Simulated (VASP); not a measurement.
Set up this calculation in VASP 6.6.1, as the native input.

```
Task                   : electric field gradients
Functional             : LDA
Potentials or basis    : VASP PAW LDA potentials, release 64 (Hg, Pt)
Cutoff                 : 520 eV
k mesh                 : 10 × 10 × 8
Occupations            : fermi-dirac, width 0.05 eV
Spin                   : no spin polarisation
Dipole correction      : no
Further INCAR settings : ALGO = Normal; EDIFF = 1e-08; NBANDS = 18
```

The structure of HgPt lies in POSCAR:

```
HgPt
1.0
    2.9710000000      0.0000000000      0.0000000000
    0.0000000000      2.9710000000      0.0000000000
    0.0000000000      0.0000000000      3.8250000000
Hg Pt
1 1
Direct
   -0.0600000000     -0.0600000000     -0.0600000000
    0.5600000000      0.5600000000      0.5600000000
```

This cell differs from its parent crystal: shortest bond scaled by 0.76.

One way to write it, as run:

INCAR

```
PREC = Accurate ; ENCUT = 520
EDIFF = 1E-8 ; ISMEAR = -1
SIGMA = 0.05 ; LREAL = False
LASPH = True ; NELM = 100
ALGO = Normal ; ISIF = 2
LWAVE = False ; LCHARG = False
GGA = CA ; LEFG = True
NBANDS = 18
```

KPOINTS

```
regular mesh
0
Gamma
  10 10 8
```

Potentials or basis: VASP PAW LDA potentials, release 64 (Hg, Pt).

Run with:

```console
$ cat potpaw_LDA.64/Hg/POTCAR potpaw_LDA.64/Pt/POTCAR > POTCAR
$ mpirun -np 1 vasp_std > vasp.out
```

It gave:

| Property | Result |
| --- | --- |
| Pressure | 51.0 GPa |
| Largest force | 13.422 eV/Å |
| Band gap on the k mesh | zero (bands 11 and 12 overlap by 3.27 eV) |
| Largest electric field gradient by atom | Hg -152.7; Pt -199.8 V/Å² |

Caveat: the cell differs from its parent crystal (shortest bond scaled by 0.76); the stress differs along the axes, from 45 to 63 GPa; without QUAD_EFG the Cq values of the log hold for a quadrupole moment of 1 mb, not for the nuclei; spin-orbit coupling is left out, which moves the levels of the heavy elements; forces of over 1 eV/Å act on the atoms, so gaps and moduli don't describe the material at rest.

Run time: 3.1 min on 1 thread of Oxide Virtual Turin-like Processor (shared host), peak memory 0.22 GiB.
